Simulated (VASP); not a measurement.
Write the native input for VASP 6.6.1 that does the following.

```
Task                   : single point
Functional             : LDA
Potentials or basis    : VASP PAW LDA potentials, release 64 (Al, Au)
Cutoff                 : 500 eV
k mesh                 : 12 × 12 × 12
Occupations            : gaussian, width 0.1 eV
Spin                   : no spin polarisation
Dipole correction      : no
Further INCAR settings : ALGO = Normal; EDIFF = 1e-06; NBANDS = 16
```

The structure of Al2Au lies in POSCAR:

```
Al2Au
1.0
    0.0000000000      3.0391200000      3.0391200000
    3.0391200000      0.0000000000      3.0391200000
    3.0391200000      3.0391200000      0.0000000000
Al Au
2 1
Direct
    0.2500000000      0.2500000000      0.2500000000
    0.7500000000      0.7500000000      0.7500000000
    0.0000000000      0.0000000000      0.0000000000
```

This cell differs from its parent crystal: strained.

These files were run (other wordings do the same):

INCAR

```
SYSTEM = Al2Au
ALGO = Normal ; EDIFF = 1E-6
ENCUT = 500 ; GGA_COMPAT = .False.
ISIF = 2 ; ISMEAR = 0
LASPH = .True. ; LCHARG = .False.
LREAL = .False. ; LWAVE = .False.
NBANDS = 16 ; NELM = 120
PREC = Accurate ; SIGMA = 0.1
```

KPOINTS

```
k-points
0
Gamma
  12 12 12
  0 0 0
```

Potentials or basis: VASP PAW LDA potentials, release 64 (Al, Au).

The run is started by

```bash
$ cat potpaw_LDA.64/Al/POTCAR potpaw_LDA.64/Au/POTCAR > POTCAR
$ mpirun -np 1 vasp_std > vasp.out
```

Results of the run:

The pressure is -6.2 GPa and the band gap on the k mesh is zero (an odd number of electrons rules out a gap without spin polarisation).

Caveat: the cell differs from its parent crystal (strained); the cell stands under tension; spin-orbit coupling is left out, which moves the levels of the heavy elements.

Wall time 47 s on 1 thread of Intel Xeon 8481C (shared host), peak memory 0.19 GiB.
